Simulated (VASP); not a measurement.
# Ba4YW (P4/mmm) in VASP: single point with PBE

Aim: the single point of Ba4YW with PBE.

All numbers are computed with VASP 6.6.1; they aren't measurements. Logs are shortened: lines on timing, memory, paths and dates and some standing lists are left out, and cuts for length are marked.

## (1) The cell of the first run

The structure is tetragonal, space group P4/mmm (No. 123). The conventional cell has a = 5.516 Å, b = 5.516 Å, c = 7.778 Å, α = 90.00°, β = 90.00°, γ = 90.00°. Ba (site symmetry 2mm) has 2 Y at 3.37 Å and 2 W at 3.38 Å and 6 Ba at 3.87 to 3.90 Å within 4.4 Å. Y (site symmetry 4/mmm) has 8 Ba at 3.37 Å within 4.4 Å. Within 4.4 Å of W (site symmetry 4/mmm) lie 8 Ba at 3.38 Å.

The cell was generated, and may not be a known phase.

## (2) Single point, PBE

The input, INCAR:

```
SYSTEM = Ba4YW
  PREC = Accurate
  ENCUT = 500
  EDIFF = 1E-6
  ISMEAR = 0
  SIGMA = 0.1
  LREAL = .FALSE.
  LASPH = .TRUE.
  NELM = 300
  ALGO = All
  ISIF = 2
  LWAVE = .FALSE.
  LCHARG = .TRUE.
  GGA = PE
  LVHAR = .TRUE.
  NBANDS = 42
  GGA_COMPAT = .FALSE.
  ISEARCH = 1
  KPAR = 4
```

The input, KPOINTS:

```
regular mesh
0
G
  4 4 2
  0 0 0
```

The input, POSCAR:

```
Ba4YW
1.0
    5.5159870700      0.0000000000      0.0000000000
    0.0000000000      5.5159870700      0.0000000000
    0.0000000000      0.0000000000      7.7782769600
Ba Y W
4 1 1
Direct
    0.5000000000      0.0000000000      0.7490356600
    0.0000000000      0.5000000000      0.2509643400
    0.5000000000      0.0000000000      0.2509643400
    0.0000000000      0.5000000000      0.7490356600
    0.5000000000      0.5000000000      0.5000000000
    0.0000000000      0.0000000000      0.0000000000
```

Potentials or basis: VASP PAW PBE potentials, release 64 (Ba_sv, Y_sv, W_sv).

On the command line:

```bash
$ cat potpaw_PBE.64/Ba_sv/POTCAR potpaw_PBE.64/Y_sv/POTCAR potpaw_PBE.64/W_sv/POTCAR > POTCAR
$ mpirun -np 4 vasp_std > vasp.out
```

OUTCAR:

```text
SYSTEM = Ba4YW
   PREC = Accurate
   ENCUT = 500
   EDIFF = 1E-6
   ISMEAR = 0
   LREAL = .FALSE.
   LASPH = .TRUE.
   NELM = 300
   ISIF = 2
   GGA = PE

 ion  position               nearest neighbor table
   1  0.500  0.000  0.749-   5 3.37   5 3.37   6 3.38   6 3.38   3 3.87   4 3.90   4 3.90   4 3.90
                             4 3.90   3 3.90
   2  0.000  0.500  0.251-   5 3.37   5 3.37   6 3.38   6 3.38   4 3.87   3 3.90   3 3.90   3 3.90
                             3 3.90   4 3.90
   3  0.500  0.000  0.251-   5 3.37   5 3.37   6 3.38   6 3.38   1 3.87   2 3.90   2 3.90   2 3.90
                             2 3.90   1 3.90
   4  0.000  0.500  0.749-   5 3.37   5 3.37   6 3.38   6 3.38   2 3.87   1 3.90   1 3.90   1 3.90
                             1 3.90   2 3.90
   5  0.500  0.500  0.500-   1 3.37   2 3.37   3 3.37   4 3.37   1 3.37   3 3.37   2 3.37   4 3.37

   6  0.000  0.000  0.000-   1 3.38   2 3.38   3 3.38   4 3.38   2 3.38   4 3.38   1 3.38   3 3.38

  LATTYP: Found a simple tetragonal cell.
 ALAT       =     5.5159870700
 C/A-ratio  =     1.4101332837

  Lattice vectors:

 A1 = (   5.5159870700,   0.0000000000,   0.0000000000)
 A2 = (   0.0000000000,   5.5159870700,   0.0000000000)
 A3 = (   0.0000000000,   0.0000000000,   7.7782769600)

Analysis of symmetry for initial positions (statically):
=====================================================================
 Subroutine PRICEL returns:
 Original cell was already a primitive cell.

 Routine SETGRP: Setting up the symmetry group for a
 simple tetragonal supercell.

 Subroutine GETGRP returns: Found 16 space group operations
 (whereof 16 operations were pure point group operations)
 out of a pool of 16 trial point group operations.

The static configuration has the point symmetry D_4h.

Analysis of symmetry for dynamics (positions and initial velocities):
=====================================================================
 Subroutine PRICEL returns:
 Original cell was already a primitive cell.

 Routine SETGRP: Setting up the symmetry group for a
 simple tetragonal supercell.

 Subroutine GETGRP returns: Found 16 space group operations
 (whereof 16 operations were pure point group operations)
 out of a pool of 16 trial point group operations.

The dynamic configuration has the point symmetry D_4h.

 Subroutine INISYM returns: Found 16 space group operations
 (whereof 16 operations are pure point group operations),
 and found     1 'primitive' translations

----------------------------------------------------------------------------------------

                                     Primitive cell

  volume of cell :     236.6627

  direct lattice vectors                    reciprocal lattice vectors
     5.515987070  0.000000000  0.000000000     0.181291215  0.000000000  0.000000000
     0.000000000  5.515987070  0.000000000     0.000000000  0.181291215  0.000000000
     0.000000000  0.000000000  7.778276960     0.000000000  0.000000000  0.128563177

  length of vectors
     5.515987070  5.515987070  7.778276960     0.181291215  0.181291215  0.128563177

  position of ions in fractional coordinates (direct lattice)
     0.500000000  0.000000000  0.749035660
     0.000000000  0.500000000  0.250964340
     0.500000000  0.000000000  0.250964340
     0.000000000  0.500000000  0.749035660
     0.500000000  0.500000000  0.500000000
     0.000000000  0.000000000  0.000000000

  ion indices of the primitive-cell ions
   primitive index   ion index
                 1           1
                 2           2
                 3           3
                 4           4
                 5           5
                 6           6

----------------------------------------------------------------------------------------

 KPOINTS: regular mesh

Automatic generation of k-mesh.
 Grid dimensions read from file:
 generate k-points for:    4    4    2

 Generating k-lattice:

  Cartesian coordinates                     Fractional coordinates (reciprocal lattice)
     0.045322804  0.000000000  0.000000000     0.250000000  0.000000000  0.000000000
     0.000000000  0.045322804  0.000000000     0.000000000  0.250000000  0.000000000
     0.000000000  0.000000000  0.064281589     0.000000000  0.000000000  0.500000000

  Length of vectors
     0.045322804  0.045322804  0.064281589

  Shift w.r.t. Gamma in fractional coordinates (k-lattice)
     0.000000000  0.000000000  0.000000000

 Subroutine IBZKPT returns following result:
 ===========================================

 Found     12 irreducible k-points:

 Following reciprocal coordinates:
            Coordinates               Weight
  0.000000  0.000000  0.000000      1.000000
  0.250000  0.000000  0.000000      4.000000
  0.500000  0.000000  0.000000      2.000000
  0.250000  0.250000  0.000000      4.000000
  0.500000  0.250000  0.000000      4.000000
  0.500000  0.500000  0.000000      1.000000
  0.000000  0.000000  0.500000      1.000000
  0.250000  0.000000  0.500000      4.000000
  0.500000  0.000000  0.500000      2.000000
  0.250000  0.250000  0.500000      4.000000
  0.500000  0.250000  0.500000      4.000000
  0.500000  0.500000  0.500000      1.000000
   k-points           NKPTS =     12   k-points in BZ     NKDIM =     12   number of bands    NBANDS=     42
   number of dos      NEDOS =    301   number of ions     NIONS =      6
   total plane-waves  NPLWV =  96000
   dimension x,y,z NGX =    40 NGY =   40 NGZ =   60
   dimension x,y,z NGXF=    80 NGYF=   80 NGZF=  120
   ions per type =               4   1   1
   NGX,Y,Z   is equivalent  to a cutoff of  12.06, 12.06, 12.82 a.u.
   NGXF,Y,Z  is equivalent  to a cutoff of  24.11, 24.11, 25.65 a.u.
 SYSTEM =  Ba4YW
   PREC   = accura    normal or accurate (medium, high low for compatibility)
   ISTART =      0    job   : 0-new  1-cont  2-samecut
   ICHARG =      2    charge: 1-file 2-atom 10-const
   ISPIN  =      1    spin polarized calculation?
   LNONCOLLINEAR =      F non collinear calculations
   LSORBIT =      F    spin-orbit coupling
   LASPH  =      T    aspherical Exc in radial PAW
   ENCUT  =  500.0 eV  36.75 Ry    6.06 a.u.  10.06 10.06 14.18*2*pi/ulx,y,z
   NELM   =    300;   NELMIN=  2; NELMDL= -5     # of ELM steps
   EDIFF  = 0.1E-05   stopping-criterion for ELM
   LREAL  =      F    real-space projection
   EDIFFG = 0.1E-04   stopping-criterion for IOM
   NSW    =      0    number of steps for IOM
   IBRION =     -1    ionic relax: 0-MD 1-quasi-New 2-CG
   NFREE  =      0    steps in history (QN), initial steepest desc. (CG)
   ISIF   =      2    stress and relaxation
   ISYM   =      2    0-nonsym 1-usesym 2-fastsym
   POTIM  = 0.5000    time-step for ionic-motion
   TEBEG  =    0.0;   TEEND  =   0.0 temperature during run
   PSTRESS=    0.0 pullay stress
   NELECT =      65.0000    total number of electrons
   NUPDOWN=      -1.0000    fix difference up-down
   EMIN   =  10.00;   EMAX   =-10.00  energy-range for DOS
   EFERMI =   0.00;   METHOD = LEGACY
   ISMEAR =     0;   SIGMA  =   0.10  broadening in eV -4-tet -1-fermi 0-gaus
   EFERMI_NEDOS =   21; number of points for ismear=-14 and -15
   IALGO  =     58    algorithm
   IMIX   =      4    mixing-type and parameters
     AMIX     =   0.40;   BMIX     =  1.00
     AMIX_MAG =   1.60;   BMIX_MAG =  1.00
  volume/ion in A,a.u.               =      39.44       266.18
  Fermi-wavevector in a.u.,A,eV,Ry     =   1.064150  2.010951 15.407431  1.132414
  Thomas-Fermi vector in A             =   2.199658
   LORBIT       =      0    0 simple, 1 ext, 2 COOP (PROOUT), +10 PAW based schemes
   GGA     = PE    functional components
   LHFCALC =     F    Hartree Fock is set to
   AEXX    =    0.0000 exact exchange contribution
   IVDW    =     0    specifies the selected vdW correction
   LEPSILON=     F    determine dielectric tensor
   LRPA    =     F    only Hartree local field effects (RPA)
 non-spin polarized calculation
 Gauss-broadening in eV      SIGMA  =   0.10
  energy-cutoff  :      500.00
  volume of cell :      236.66
 maximum number of plane-waves:      6056
   NGX = 21   NGY = 21   NGZ = 29

 number of electron      65.0000016 magnetization

 Free energy of the ion-electron system (eV)
  ---------------------------------------------------
  ext. energy  EPLUGINS =         0.00000000
  ---------------------------------------------------
  free energy    TOTEN  =       -18.73049625 eV

  energy without entropy =      -18.64728900  energy(sigma->0) =      -18.68889262

 E-fermi :   2.7897     XC(G=0):  -8.8686

 val. band max:        2.7866031037   @ k =   0.0000   0.0000   0.5000
 cond. band min:       2.8467097170   @ k =   0.2500   0.0000   0.0000
 fundamental gap:      0.0601066132
 Fermi energy:         2.7896554994

 k-point     1 :       0.0000    0.0000    0.0000
  band No.  band energies     occupation
      1     -70.4416      2.00000
      2     -40.2131      2.00000
      3     -34.6694      2.00000
      4     -34.6694      2.00000
      5     -34.6262      2.00000
      6     -25.0771      2.00000
[... 34 lines left out ...]
     41       3.9972      0.00000
     42       5.7866      0.00000

 k-point     2 :       0.2500    0.0000    0.0000
  band No.  band energies     occupation
      1     -70.4416      2.00000
      2     -40.2131      2.00000
      3     -34.6697      2.00000
      4     -34.6694      2.00000
      5     -34.6262      2.00000
      6     -25.0573      2.00000
[... 34 lines left out ...]
     41       4.6257      0.00000
     42       5.1778      0.00000

 k-point     3 :       0.5000    0.0000    0.0000
  band No.  band energies     occupation
      1     -70.4416      2.00000
      2     -40.2130      2.00000
      3     -34.6699      2.00000
      4     -34.6694      2.00000
      5     -34.6261      2.00000
      6     -25.0130      2.00000
[... 357 lines left out ...]
      4     -34.6697      2.00000
      5     -34.6260      2.00000
      6     -24.9782      2.00000
[... 34 lines left out ...]
     41       4.8645      0.00000
     42       4.9593      0.00000

 k-point    12 :       0.5000    0.5000    0.5000
  band No.  band energies     occupation
      1     -70.4416      2.00000
      2     -40.2129      2.00000
      3     -34.6699      2.00000
      4     -34.6699      2.00000
      5     -34.6259      2.00000
      6     -24.9784      2.00000
[... 34 lines left out ...]
     41       4.9851      0.00000
     42       4.9920      0.00000

------------------------ aborting loop because EDIFF is reached ----------------------------------------

  FORCE on cell =-STRESS in cart. coord.  units (eV):
  Direction    XX          YY          ZZ          XY          YZ          ZX
  --------------------------------------------------------------------------------------
  -------------------------------------------------------------------------------------
  Total        5.1277704      5.1277704      5.2763787      0.0000000     -0.0000000      0.0000000
  in kB       34.7143690     34.7143690     35.7204283      0.0000000     -0.0000000      0.0000000
  external PRESSURE =      35.0497221 kB  Pullay stress =       0.0000000 kB

 VOLUME and BASIS-vectors are now :
 -----------------------------------------------------------------------------
  energy-cutoff  :      500.00
  volume of cell :      236.66
      direct lattice vectors                 reciprocal lattice vectors
     5.515987070  0.000000000  0.000000000     0.181291215  0.000000000  0.000000000
     0.000000000  5.515987070  0.000000000     0.000000000  0.181291215  0.000000000
     0.000000000  0.000000000  7.778276960     0.000000000  0.000000000  0.128563177

 POSITION                                       TOTAL-FORCE (eV/Angst)
 -----------------------------------------------------------------------------------
      2.75799      0.00000      5.82621        -0.000000      0.000000      0.964736
      0.00000      2.75799      1.95207         0.000000     -0.000000     -0.964736
      2.75799      0.00000      1.95207         0.000000      0.000000     -0.964736
      0.00000      2.75799      5.82621         0.000000     -0.000000      0.964736
      2.75799      2.75799      3.88914         0.000000     -0.000000      0.000000
      0.00000      0.00000      0.00000         0.000000     -0.000000      0.000000
 -----------------------------------------------------------------------------------
    total drift:                                0.000000      0.000000     -0.000000

  FREE ENERGIE OF THE ION-ELECTRON SYSTEM (eV)
  ---------------------------------------------------
  free  energy   TOTEN  =       -18.7304962457 eV

  energy  without entropy=      -18.6472990490  energy(sigma->0) =      -18.68889765
```

Wall time 2.5 min (4 MPI ranks of AMD EPYC 7R43 (Zen 3), shared host); peak memory 0.42 GiB.

What came out:

```
Free energy            : -18.7305 eV
Pressure               : 3.5 GPa
Largest force          : 0.965 eV/Å
Band gap on the k mesh : zero (an odd number of electrons rules out a gap without spin polarisation)
```

Forces in eV/Å, atoms in the order of the input:
```
Ba   0.000  0.000  0.965
Ba   0.000  0.000 -0.965
Ba   0.000  0.000 -0.965
Ba   0.000  0.000  0.965
Y    0.000  0.000  0.000
W    0.000  0.000  0.000
```

Levels at points of the mesh, in eV from the Fermi level:
```csv
k point,band 30,band 31,band 32,band 33,band 34,band 35,band 36,band 37
"(0.00, 0.00, 0.00)",-0.44,-0.01,0.08,0.08,0.15,0.15,0.17,0.65
"(0.50, 0.00, 0.00)",-0.37,-0.18,-0.15,-0.09,0.09,0.44,0.87,1.10
"(0.50, 0.50, 0.00)",-0.44,-0.25,-0.09,0.27,0.27,0.27,0.49,0.62
"(0.00, 0.00, 0.50)",-0.37,-0.16,-0.09,-0.09,0.00,0.24,0.41,0.41
"(0.50, 0.00, 0.50)",-0.19,-0.09,-0.05,-0.04,-0.03,0.25,0.47,0.70
"(0.50, 0.50, 0.50)",-0.67,-0.44,-0.44,-0.03,0.20,0.73,0.97,1.30
```

Caveat: the k points lie up to 0.40 Å⁻¹ apart, too coarse for converged energies and pressures of a metal; spin-orbit coupling is left out, which moves the levels of the heavy elements.

The gap in the log of VASP goes by the Fermi energy; the results here count the filled bands.